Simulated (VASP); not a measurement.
**Nb2Te5: single point with PBE**

Crystal: Nb2Te5.

```
Nb Te
1.0
     3.07959    1.77800    7.79915
    -3.07959    1.77800    7.79915
     0.00000   -3.55600    7.79915
Nb Te
2 5
Direct
  0.54523 0.54523 0.54523
  0.45477 0.45477 0.45477
  0.00000 0.00000 0.50000
  0.50000 0.00000 0.00000
  0.00000 0.50000 0.00000
  0.33650 0.33650 0.33650
  0.66350 0.66350 0.66350
```

The cell was generated, and may not be a known phase.

```
Program             : VASP 6.6.1
Task                : single point
Functional          : PBE
Potentials or basis : VASP PAW PBE potentials, release 64 (Nb_sv, Te)
Cutoff              : 500 eV
k mesh              : 3 × 3 × 3
Occupations         : gaussian, width 0.2 eV
Spin                : no spin polarisation
```

```json
{"Pressure": "-0.3 GPa", "Largest force": "0.033 eV/Å", "Band gap on the k mesh": "0.13 eV (least direct gap 0.21 eV)"}
```

Forces in eV/Å, atoms in the order of the input:
```
Nb   0.000  0.000 -0.012
Nb   0.000  0.000  0.012
Te   0.000  0.000  0.000
Te   0.000  0.000  0.000
Te   0.000  0.000  0.000
Te   0.000  0.000  0.033
Te   0.000  0.000 -0.033
```

Stress tensor (GPa, compression positive):
```
-0.17  0.00  0.00
 0.00 -0.17  0.00
 0.00  0.00 -0.48
```

Levels at points of the mesh, in eV from the valence-band top:
| k point | band 26 | band 27 | band 28 | band 29 | band 30 | band 31 |
| --- | --- | --- | --- | --- | --- | --- |
| (0.00, 0.00, 0.00) | -0.40 | 0.00 | 0.00 | 0.53 | 0.53 | 1.59 |

Run time: 2.8 min on 1 thread of Intel Xeon 8481C (shared host), peak memory 0.55 GiB.

Caveat: semilocal functionals underestimate gaps, and a narrow one can read as zero; spin-orbit coupling is left out, which moves the levels of the heavy elements. A k mesh can miss the band edges.
